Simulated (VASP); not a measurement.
# GeH2Pb in VASP: relaxation of the atoms with PBE+D3(BJ)

Aim: the relaxation of the atoms of GeH2Pb with PBE+D3(BJ).

Program: VASP 6.6.1. These are calculated values, not measurements. Logs are shortened: lines on timing, memory, paths and dates and some standing lists are left out, and cuts for length are marked.

## 1. The cell of the first run

The cell holds a slab with vacuum, 4 atoms: a = 4.524 Å, b = 4.524 Å, c = 22.145 Å, α = 90.00°, β = 90.00°, γ = 120.00°.

## 2. Relaxation of the atoms, PBE+D3(BJ)

INCAR

```
SYSTEM = GeH2Pb
PREC = Accurate
ENCUT = 450
EDIFF = 1E-7
ISMEAR = 0
SIGMA = 0.05
LREAL = .FALSE.
LASPH = .TRUE.
NELM = 120
ALGO = Normal
ISIF = 2
LWAVE = .FALSE.
LCHARG = .FALSE.
LDIPOL = .TRUE.
IDIPOL = 3
DIPOL = 0.5 0.5 0.503
GGA = PE
IVDW = 12
IBRION = 2
NSW = 60
EDIFFG = -0.04
GGA_COMPAT = .FALSE.
NELMIN = 4
NELMDL = -8
```

KPOINTS

```
Automatic mesh
0
G
  9 9 1
  0 0 0
```

POSCAR

```
GeH2Pb
1.0
    4.5239340804      0.0000000000      0.0000000000
   -2.2619670402      3.9178418387      0.0000000000
    0.0000000000      0.0000000000     22.1450163281
Ge Pb H
1 1 2
Direct
    0.3333333333      0.6666666667      0.5231144998
    0.6666666667      0.3333333333      0.4877207080
    0.3333333333      0.6666666667      0.5935880170
    0.6666666667      0.3333333333      0.4064119830
```

Potentials or basis: VASP PAW PBE potentials, release 64 (Ge_d, Pb_d, H).

Launch:

```bash
$ cat potpaw_PBE.64/Ge_d/POTCAR potpaw_PBE.64/Pb_d/POTCAR potpaw_PBE.64/H/POTCAR > POTCAR
$ mpirun -np 1 vasp_std > vasp.out
```

OUTCAR:

```text
SYSTEM = GeH2Pb
   PREC = Accurate
   ENCUT = 450
   EDIFF = 1E-7
   ISMEAR = 0
   LREAL = .FALSE.
   LASPH = .TRUE.
   NELM = 120
   ISIF = 2
   GGA = PE
   IVDW = 12
   IBRION = 2
   NSW = 60
   EDIFFG = -0.04
   NELMIN = 4
   NELMDL = -8
 IVDW          = 12

 ion  position               nearest neighbor table
   1  0.333  0.667  0.523-   3 1.56   2 2.73   2 2.73   2 2.73
   2  0.667  0.333  0.488-   4 1.80   1 2.73   1 2.73   1 2.73
   3  0.333  0.667  0.594-   1 1.56
   4  0.667  0.333  0.406-   2 1.80

  LATTYP: Found a hexagonal cell.
 ALAT       =     4.5239340804
 C/A-ratio  =     4.8950793567

  Lattice vectors:

 A1 = (   4.5239340804,   0.0000000000,   0.0000000000)
 A2 = (  -2.2619670402,   3.9178418387,   0.0000000000)
 A3 = (   0.0000000000,   0.0000000000,  22.1450163281)

Analysis of symmetry for initial positions (statically):
=====================================================================
 Subroutine PRICEL returns:
 Original cell was already a primitive cell.

 Routine SETGRP: Setting up the symmetry group for a
 hexagonal supercell.

 Subroutine GETGRP returns: Found  6 space group operations
 (whereof  6 operations were pure point group operations)
 out of a pool of 24 trial point group operations.

The static configuration has the point symmetry C_3v.

Analysis of symmetry for dynamics (positions and initial velocities):
=====================================================================
 Subroutine PRICEL returns:
 Original cell was already a primitive cell.

 Routine SETGRP: Setting up the symmetry group for a
 hexagonal supercell.

 Subroutine GETGRP returns: Found  6 space group operations
 (whereof  6 operations were pure point group operations)
 out of a pool of 24 trial point group operations.

The dynamic configuration has the point symmetry C_3v.

 Subroutine INISYM returns: Found  6 space group operations
 (whereof  6 operations are pure point group operations),
 and found     1 'primitive' translations

----------------------------------------------------------------------------------------

                                     Primitive cell

  volume of cell :     392.4996

  direct lattice vectors                    reciprocal lattice vectors
     4.523934080  0.000000000  0.000000000     0.221046545  0.127621282  0.000000000
    -2.261967040  3.917841839  0.000000000     0.000000000  0.255242565  0.000000000
     0.000000000  0.000000000 22.145016328     0.000000000  0.000000000  0.045156887

  length of vectors
     4.523934080  4.523934080 22.145016328     0.255242565  0.255242565  0.045156887

  position of ions in fractional coordinates (direct lattice)
     0.333333333  0.666666667  0.523114500
     0.666666667  0.333333333  0.487720708
     0.333333333  0.666666667  0.593588017
     0.666666667  0.333333333  0.406411983

  ion indices of the primitive-cell ions
   primitive index   ion index
                 1           1
                 2           2
                 3           3
                 4           4

----------------------------------------------------------------------------------------

 KPOINTS: Automatic mesh

Automatic generation of k-mesh.
 Grid dimensions read from file:
 generate k-points for:    9    9    1

 Generating k-lattice:

  Cartesian coordinates                     Fractional coordinates (reciprocal lattice)
     0.024560727  0.014180142  0.000000000     0.111111111  0.000000000  0.000000000
     0.000000000  0.028360285  0.000000000     0.000000000  0.111111111  0.000000000
     0.000000000  0.000000000  0.045156887     0.000000000  0.000000000  1.000000000

  Length of vectors
     0.028360285  0.028360285  0.045156887

  Shift w.r.t. Gamma in fractional coordinates (k-lattice)
     0.000000000  0.000000000  0.000000000

 Subroutine IBZKPT returns following result:
 ===========================================

 Found     12 irreducible k-points:

 Following reciprocal coordinates:
            Coordinates               Weight
  0.000000  0.000000  0.000000      1.000000
  0.111111 -0.000000  0.000000      6.000000
  0.222222 -0.000000  0.000000      6.000000
  0.333333  0.000000  0.000000      6.000000
  0.444444 -0.000000  0.000000      6.000000
  0.111111  0.111111  0.000000      6.000000
  0.222222  0.111111  0.000000     12.000000
  0.333333  0.111111  0.000000     12.000000
  0.444444  0.111111  0.000000      6.000000
  0.222222  0.222222  0.000000      6.000000
  0.333333  0.222222  0.000000     12.000000
  0.333333  0.333333  0.000000      2.000000
   k-points           NKPTS =     12   k-points in BZ     NKDIM =     12   number of bands    NBANDS=     19
   number of dos      NEDOS =    301   number of ions     NIONS =      4
   total plane-waves  NPLWV = 163840
   dimension x,y,z NGX =    32 NGY =   32 NGZ =  160
   dimension x,y,z NGXF=    64 NGYF=   64 NGZF=  320
   ions per type =               1   1   2
   NGX,Y,Z   is equivalent  to a cutoff of  11.76, 11.76, 12.01 a.u.
   NGXF,Y,Z  is equivalent  to a cutoff of  23.52, 23.52, 24.02 a.u.
 SYSTEM =  GeH2Pb
   PREC   = accura    normal or accurate (medium, high low for compatibility)
   ISTART =      0    job   : 0-new  1-cont  2-samecut
   ICHARG =      2    charge: 1-file 2-atom 10-const
   ISPIN  =      1    spin polarized calculation?
   LNONCOLLINEAR =      F non collinear calculations
   LSORBIT =      F    spin-orbit coupling
   LASPH  =      T    aspherical Exc in radial PAW
   ENCUT  =  450.0 eV  33.07 Ry    5.75 a.u.   7.82  7.82 38.30*2*pi/ulx,y,z
   NELM   =    120;   NELMIN=  4; NELMDL= -8     # of ELM steps
   EDIFF  = 0.1E-06   stopping-criterion for ELM
   LREAL  =      F    real-space projection
   EDIFFG = -.4E-01   stopping-criterion for IOM
   NSW    =     60    number of steps for IOM
   IBRION =      2    ionic relax: 0-MD 1-quasi-New 2-CG
   NFREE  =      1    steps in history (QN), initial steepest desc. (CG)
   ISIF   =      2    stress and relaxation
   ISYM   =      2    0-nonsym 1-usesym 2-fastsym
   POTIM  = 0.5000    time-step for ionic-motion
   TEBEG  =    0.0;   TEEND  =   0.0 temperature during run
   PSTRESS=    0.0 pullay stress
   NELECT =      30.0000    total number of electrons
   NUPDOWN=      -1.0000    fix difference up-down
   EMIN   =  10.00;   EMAX   =-10.00  energy-range for DOS
   EFERMI =   0.00;   METHOD = LEGACY
   ISMEAR =     0;   SIGMA  =   0.05  broadening in eV -4-tet -1-fermi 0-gaus
   EFERMI_NEDOS =   21; number of points for ismear=-14 and -15
   IALGO  =     38    algorithm
   IMIX   =      4    mixing-type and parameters
     AMIX     =   0.40;   BMIX     =  1.00
     AMIX_MAG =   1.60;   BMIX_MAG =  1.00
  volume/ion in A,a.u.               =      98.12       662.18
  Fermi-wavevector in a.u.,A,eV,Ry     =   0.694761  1.312908  6.567438  0.482693
  Thomas-Fermi vector in A             =   1.777345
   LORBIT       =      0    0 simple, 1 ext, 2 COOP (PROOUT), +10 PAW based schemes
   GGA     = PE    functional components
   LHFCALC =     F    Hartree Fock is set to
   AEXX    =    0.0000 exact exchange contribution
   IVDW    =    12    specifies the selected vdW correction
   LEPSILON=     F    determine dielectric tensor
   LRPA    =     F    only Hartree local field effects (RPA)
 conjugate gradient relaxation of ions
 non-spin polarized calculation
 Gauss-broadening in eV      SIGMA  =   0.05
  energy-cutoff  :      450.00
  volume of cell :      392.50
 maximum number of plane-waves:      8556
 NGX is ok and might be reduce to    32
   NGX = 15   NGY = 15   NGZ = 77

 number of electron      29.9999980 magnetization

 dipolmoment           0.000000      0.000000     -0.031522 electrons x Angstroem

 Free energy of the ion-electron system (eV)
  ---------------------------------------------------
  ext. energy  EPLUGINS =         0.00000000
  ---------------------------------------------------
  free energy    TOTEN  =       -13.48246582 eV

  energy without entropy =      -13.48176928  energy(sigma->0) =      -13.48211755

 E-fermi :  -3.3667     XC(G=0):  -2.2268

 val. band max:       -3.3667022966   @ k =   0.0000   0.0000   0.0000
 cond. band min:      -3.3667016666   @ k =   0.0000   0.0000   0.0000
 fundamental gap:      0.0000006300
 Fermi energy:        -3.3667019814

 k-point     1 :       0.0000    0.0000    0.0000
  band No.  band energies     occupation
      1     -27.5293      2.00000
      2     -27.5293      2.00000
      3     -27.4794      2.00000
      4     -27.4511      2.00000
      5     -27.4511      2.00000
      6     -19.8758      2.00000
[... 11 lines left out ...]
     18       0.4066      0.00000
     19       0.4066      0.00000

 k-point     2 :       0.1111   -0.0000    0.0000
  band No.  band energies     occupation
      1     -27.5294      2.00000
      2     -27.5293      2.00000
      3     -27.4794      2.00000
      4     -27.4511      2.00000
      5     -27.4510      2.00000
      6     -19.8746      2.00000
[... 11 lines left out ...]
     18       0.4025      0.00000
     19       0.7691      0.00000

 k-point     3 :       0.2222   -0.0000    0.0000
  band No.  band energies     occupation
      1     -27.5298      2.00000
      2     -27.5292      2.00000
      3     -27.4792      2.00000
      4     -27.4512      2.00000
      5     -27.4509      2.00000
      6     -19.8737      2.00000
[... 11 lines left out ...]
     18       0.7134      0.00000
     19       1.5010      0.00000

 k-point     4 :       0.3333    0.0000    0.0000
  band No.  band energies     occupation
      1     -27.5302      2.00000
      2     -27.5290      2.00000
      3     -27.4791      2.00000
      4     -27.4513      2.00000
      5     -27.4507      2.00000
      6     -19.8760      2.00000
[... 143 lines left out ...]
     18       0.8097      0.00000
     19       1.6459      0.00000

 k-point    11 :       0.3333    0.2222    0.0000
  band No.  band energies     occupation
      1     -27.5306      2.00000
      2     -27.5290      2.00000
      3     -27.4790      2.00000
      4     -27.4514      2.00000
      5     -27.4506      2.00000
      6     -19.8683      2.00000
[... 11 lines left out ...]
     18       1.0946      0.00000
     19       1.4873      0.00000

 k-point    12 :       0.3333    0.3333    0.0000
  band No.  band energies     occupation
      1     -27.5306      2.00000
      2     -27.5290      2.00000
      3     -27.4790      2.00000
      4     -27.4514      2.00000
      5     -27.4506      2.00000
      6     -19.8640      2.00000
[... 11 lines left out ...]
     18       0.8800      0.00000
     19       1.9450      0.00000

------------------------ aborting loop because EDIFF is reached ----------------------------------------

 vacuum level on the upper side and lower side of the slab       (xc-potential included)        -0.251         0.063

 Edisp (eV)   -0.33301

 E8    (eV) :    -0.1561

  FORCE on cell =-STRESS in cart. coord.  units (eV):
  Direction    XX          YY          ZZ          XY          YZ          ZX
  --------------------------------------------------------------------------------------
  -------------------------------------------------------------------------------------
  Total      -0.08254    -0.08254    -0.17225     0.00000    -0.00000    -0.00000
  in kB      -0.33691    -0.33691    -0.70312     0.00000    -0.00000    -0.00000
  external pressure =       -0.46 kB  Pullay stress =        0.00 kB

 VOLUME and BASIS-vectors are now :
 -----------------------------------------------------------------------------
  energy-cutoff  :      450.00
  volume of cell :      392.50
      direct lattice vectors                 reciprocal lattice vectors
     4.523934080  0.000000000  0.000000000     0.221046545  0.127621282  0.000000000
    -2.261967040  3.917841839  0.000000000     0.000000000  0.255242565  0.000000000
     0.000000000  0.000000000 22.145016328     0.000000000  0.000000000  0.045156887

 POSITION                                       TOTAL-FORCE (eV/Angst)
 -----------------------------------------------------------------------------------
     -0.00000      2.61189     11.58438        -0.000000      0.000000      0.018606
      2.26197      1.30595     10.80058         0.000000     -0.000000     -0.018151
     -0.00000      2.61189     13.14502         0.000000     -0.000000     -0.020866
      2.26197      1.30595      9.00000         0.000000     -0.000000      0.020412
 -----------------------------------------------------------------------------------
    total drift:                                0.000003     -0.000003     -0.001401

  FREE ENERGIE OF THE ION-ELECTRON SYSTEM (eV)
  ---------------------------------------------------
  free  energy   TOTEN  =       -13.8154714096 eV

  energy  without entropy=      -13.8147748793  energy(sigma->0) =      -13.81512314

 reached required accuracy - stopping structural energy minimisation

 vacuum level on the upper side and lower side of the slab         1.308         1.628
```

Wall time 6.1 min (1 thread of Intel Xeon 8259CL, shared host); peak memory 0.46 GiB.

What came out:

```yaml
Free_energy: -13.8155 eV
Largest_force_after_relaxing: 0.021 eV/Å
Band_gap_on_the_k_mesh: zero (filled and empty bands touch)
Dispersion_energy_per_atom: -0.083 eV
```

Forces in eV/Å, atoms in the order of the input:
```
Ge   0.000  0.000  0.019
Pb   0.000  0.000 -0.018
H    0.000  0.000 -0.021
H    0.000  0.000  0.020
```

Final structure:
```
CELL_PARAMETERS angstrom
4.52393 0.00000 0.00000
-2.26197 3.91784 0.00000
0.00000 0.00000 22.14502
ATOMIC_POSITIONS crystal
Ge 0.33333 0.66667 0.52311
Pb 0.66667 0.33333 0.48772
H 0.33333 0.66667 0.59359
H 0.66667 0.33333 0.40641
```

Levels at points of the mesh, in eV from the Fermi level:
```tsv
k point	band 12	band 13	band 14	band 15	band 16	band 17	band 18	band 19
(0.00, 0.00, 0.00)	-6.18	-2.18	-0.41	0.00	0.00	3.67	3.77	3.77
```

Caveat: the relaxation stopped at its first step, so nothing moved; spin-orbit coupling is left out, which moves the levels of the heavy elements.
